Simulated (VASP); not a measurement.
# CaS (Fm-3m) in VASP: notebook, part 2 of 2

VASP 6.6.1. The steps go on from the part before.

## (4) Elastic constants, revPBE

Contents of INCAR:

```
PREC = Accurate
ENCUT = 500
EDIFF = 1E-8
ISMEAR = 0
SIGMA = 0.01
LREAL = False
LASPH = True
NELM = 120
ALGO = Normal
ISIF = 3
LWAVE = False
LCHARG = False
GGA = RE
NBANDS = 15
IBRION = 6
NFREE = 2
POTIM = 0.015
NSW = 1
GGA_COMPAT = False
```

Contents of KPOINTS:

```
regular mesh
0
Gamma
  6 6 6
```

Contents of POSCAR:

```
CaS
1.0
    0.0000000000      2.7822162235      2.7822162235
    2.7822162235      0.0000000000      2.7822162235
    2.7822162235      2.7822162235      0.0000000000
Ca S
1 1
Direct
    0.0000000000      0.0000000000      0.0000000000
    0.5000000000      0.5000000000      0.5000000000
```

Potentials or basis: VASP PAW PBE potentials, release 64 (Ca_sv, S).

On the command line:

```console
$ cat potpaw_PBE.64/Ca_sv/POTCAR potpaw_PBE.64/S/POTCAR > POTCAR
$ mpirun -np 1 vasp_std > vasp.out
```

OUTCAR:

```text
PREC = Accurate
   ENCUT = 500
   EDIFF = 1E-8
   ISMEAR = 0
   LREAL = False
   LASPH = True
   NELM = 120
   ISIF = 3
   GGA = RE
   IBRION = 6
   NFREE = 2
   POTIM = 0.015
   NSW = 1

 ion  position               nearest neighbor table
   1  0.000  0.000  0.000-   2 2.78   2 2.78   2 2.78   2 2.78   2 2.78   2 2.78
   2  0.500  0.500  0.500-   1 2.78   1 2.78   1 2.78   1 2.78   1 2.78   1 2.78

  LATTYP: Found a face centered cubic cell.
 ALAT       =     5.5644324470

  Lattice vectors:

 A1 = (   0.0000000000,   2.7822162235,   2.7822162235)
 A2 = (   2.7822162235,   0.0000000000,   2.7822162235)
 A3 = (   2.7822162235,   2.7822162235,   0.0000000000)

Analysis of symmetry for initial positions (statically):
=====================================================================
 Subroutine PRICEL returns:
 Original cell was already a primitive cell.

 Routine SETGRP: Setting up the symmetry group for a
 face centered cubic supercell.

 Subroutine GETGRP returns: Found 48 space group operations
 (whereof 48 operations were pure point group operations)
 out of a pool of 48 trial point group operations.

The static configuration has the point symmetry O_h .

Analysis of symmetry for dynamics (positions and initial velocities):
=====================================================================
 Subroutine PRICEL returns:
 Original cell was already a primitive cell.

 Routine SETGRP: Setting up the symmetry group for a
 face centered cubic supercell.

 Subroutine GETGRP returns: Found 48 space group operations
 (whereof 48 operations were pure point group operations)
 out of a pool of 48 trial point group operations.

The dynamic configuration has the point symmetry O_h .

 Subroutine INISYM returns: Found 48 space group operations
 (whereof 48 operations are pure point group operations),
 and found     1 'primitive' translations

----------------------------------------------------------------------------------------

                                     Primitive cell

  volume of cell :      43.0728

  direct lattice vectors                    reciprocal lattice vectors
     0.000000000  2.782216223  2.782216223    -0.179712848  0.179712848  0.179712848
     2.782216223  0.000000000  2.782216223     0.179712848 -0.179712848  0.179712848
     2.782216223  2.782216223  0.000000000     0.179712848  0.179712848 -0.179712848

  length of vectors
     3.934647917  3.934647917  3.934647917     0.311271783  0.311271783  0.311271783

  position of ions in fractional coordinates (direct lattice)
     0.000000000  0.000000000  0.000000000
     0.500000000  0.500000000  0.500000000

  ion indices of the primitive-cell ions
   primitive index   ion index
                 1           1
                 2           2
[... 298 lines left out ...]
  ---------------------------------------------------
  ext. energy  EPLUGINS =         0.00000000
  ---------------------------------------------------
  free energy    TOTEN  =        -9.74635419 eV

  energy without entropy =       -9.74635419  energy(sigma->0) =       -9.74635419

 E-fermi :   3.3611     XC(G=0):  -9.4735

 val. band max:        3.3176161906   @ k =   0.0000   0.0000   0.0000
 cond. band min:       5.5889183304   @ k =   0.0000   0.5000   0.5000
 fundamental gap:      2.2713021399
 Fermi energy:         3.3610718935

 k-point     1 :       0.0000    0.0000    0.0000
  band No.  band energies     occupation
      1     -35.7256      2.00000
      2     -16.6691      2.00000
      3     -16.6690      2.00000
      4     -16.6690      2.00000
      5      -8.2355      2.00000
      6       3.3175      2.00000
      7       3.3176      2.00000
      8       3.3176      2.00000
      9       7.5342      0.00000
     10       7.5346      0.00000
     11       7.5346      0.00000
     12       8.0539      0.00000
     13       8.1568      0.00000
     14       8.1580      0.00000
[... 401 lines left out ...]
      2     -16.8106      2.00000
      3     -16.7836      2.00000
      4     -16.7055      2.00000
      5      -7.3606      2.00000
      6       0.9175      2.00000
      7       1.3523      2.00000
      8       2.1059      2.00000
      9       7.8544      0.00000
     10       9.5183      0.00000
     11       9.7341      0.00000
     12       9.8507      0.00000
     13      10.8923      0.00000
     14      11.8636      0.00000
     15      13.4192      0.00000

 [... further k-points ...]

------------------------ aborting loop because EDIFF is reached ----------------------------------------

  FORCE on cell =-STRESS in cart. coord.  units (eV):
  Direction    XX          YY          ZZ          XY          YZ          ZX
  --------------------------------------------------------------------------------------
  -------------------------------------------------------------------------------------
  Total        1.9673650      1.9610381      1.9610381      0.0000000      0.0000000      0.0000000
  in kB       73.1800834     72.9447399     72.9447399      0.0000000      0.0000000      0.0000000
  external PRESSURE =      73.0231877 kB  Pullay stress =       0.0000000 kB
[... 17 lines left out ...]
  FREE ENERGIE OF THE ION-ELECTRON SYSTEM (eV)
  ---------------------------------------------------
  free  energy   TOTEN  =        -9.7463541905 eV

  energy  without entropy=       -9.7463541905  energy(sigma->0) =       -9.74635419

 INTERNAL STRAIN TENSORS FROM STRAINED CELLS
 ============================================

 INTERNAL STRAIN TENSOR FOR ION    1 for displacements in x,y,z  (eV/Angst):
          X           Y           Z          XY          YZ          ZX
  --------------------------------------------------------------------------------
  x     0.00000     0.00000     0.00000    -0.00000    -0.00000    -0.00000
  y    -0.00000    -0.00000     0.00000    -0.00000    -0.00000     0.00000
  z     0.00000    -0.00000    -0.00000     0.00000     0.00000    -0.00000

 INTERNAL STRAIN TENSORS FROM DISPLACED ATOMS
 ============================================

 INTERNAL STRAIN TENSOR FOR ION    1 for displacements in x,y,z  (eV/Angst):
          X           Y           Z          XY          YZ          ZX
  --------------------------------------------------------------------------------
  x     0.00000     0.00000     0.00000     0.00000     0.00000     0.00000
  y     0.00000     0.00000     0.00000     0.00000     0.00000     0.00000
  z     0.00000     0.00000     0.00000     0.00000     0.00000     0.00000

 INTERNAL STRAIN TENSOR FOR ION    2 for displacements in x,y,z  (eV/Angst):
          X           Y           Z          XY          YZ          ZX
  --------------------------------------------------------------------------------
  x     0.00000     0.00000     0.00000     0.00000     0.00000     0.00000
  y     0.00000     0.00000     0.00000     0.00000     0.00000     0.00000
  z     0.00000     0.00000     0.00000     0.00000     0.00000     0.00000

 Eigenvectors and eigenvalues of the dynamical matrix
 ----------------------------------------------------

   1 f  =    7.721447 THz    48.515280 2PiTHz  257.559738 cm-1    31.933323 meV
             X         Y         Z           dx          dy          dz
      0.000000  0.000000  0.000000     0.027342   -0.124877   -0.654464
      2.782216  2.782216  2.782216    -0.030556    0.139554    0.731387
[... 21 lines left out ...]
   6 f/i=    0.001493 THz     0.009379 2PiTHz    0.049790 cm-1     0.006173 meV
             X         Y         Z           dx          dy          dz
      0.000000  0.000000  0.000000    -0.240715    0.701599    0.071765
      2.782216  2.782216  2.782216    -0.215398    0.627809    0.064217

--------------------------------------------------------------------------------------------------------

 ELASTIC MODULI CONTR FROM IONIC RELAXATION (kBar)
 Direction    XX          YY          ZZ          XY          YZ          ZX
 --------------------------------------------------------------------------------
 XX           0.0000      0.0000      0.0000      0.0000      0.0000      0.0000
 YY           0.0000      0.0000      0.0000      0.0000      0.0000      0.0000
 ZZ           0.0000      0.0000      0.0000      0.0000      0.0000      0.0000
 XY           0.0000      0.0000      0.0000      0.0000      0.0000      0.0000
 YZ           0.0000      0.0000      0.0000      0.0000      0.0000      0.0000
 ZX           0.0000      0.0000      0.0000      0.0000      0.0000      0.0000
 --------------------------------------------------------------------------------

 TOTAL ELASTIC MODULI (kBar)
 Direction    XX          YY          ZZ          XY          YZ          ZX
 --------------------------------------------------------------------------------
 XX        1749.5554    237.3593    237.3593      0.0000      0.0000      0.0000
 YY         237.3593   1749.5554    237.3593     -0.0000      0.0000      0.0000
 ZZ         237.3593    237.3593   1749.5554      0.0000     -0.0000      0.0000
 XY           0.0000     -0.0000      0.0000    336.9248      0.0000     -0.0000
 YZ           0.0000      0.0000     -0.0000      0.0000    336.9248      0.0000
 ZX           0.0000      0.0000      0.0000     -0.0000      0.0000    336.9248
 --------------------------------------------------------------------------------
```

It took 11 min on 1 thread of Intel Xeon 8259CL, shared host; peak memory 0.22 GiB.

Results:

```
Elastic constants C11, C12, C44                         : 182, 31, 34 GPa
Voigt bulk modulus                                      : 81 GPa
Highest phonon frequency at Γ, LO-TO splitting left out : 258 cm⁻¹
```

Phonon frequencies in cm⁻¹ (negative: imaginary):
```csv
q point,frequencies
"(0.000, 0.000, 0.000)",0 0 0 258 258 258
```

Elastic tensor in Voigt notation (GPa, in the Cartesian axes of the cell as first typed):
```
182  31  31   0   0   0
 31 182  31   0   0   0
 31  31 182   0   0   0
  0   0   0  34   0   0
  0   0   0   0  34   0
  0   0   0   0   0  34
```

Clamped-ion elastic tensor (GPa):
```
182  31  31   0   0   0
 31 182  31   0   0   0
 31  31 182   0   0   0
  0   0   0  34   0   0
  0   0   0   0  34   0
  0   0   0   0   0  34
```

On the elastic constants: the cell is under a pressure of 7.3 GPa, the mean of the first three numbers on OUTCAR's first "in kB" line. That line isn't among those quoted here. With IBRION = 6, VASP's tables follow a convention in which the nine constants of the upper-left block (C11, C12, …, C33) lack the cell's pressure, while stability, moduli and sound speeds follow from the slopes of stress against strain, which include it. So 7.3 GPa was added to those nine, and the others, such as C44, are unchanged. That makes C11 182 GPa in place of 175, and the Voigt bulk modulus 81 GPa in place of 74. The table in the OUTCAR excerpt is as VASP printed it.

Caveat: the cell is under stress, which shifts elastic constants; the PAW data sets were made with another functional, which shifts forces and pressure a little.
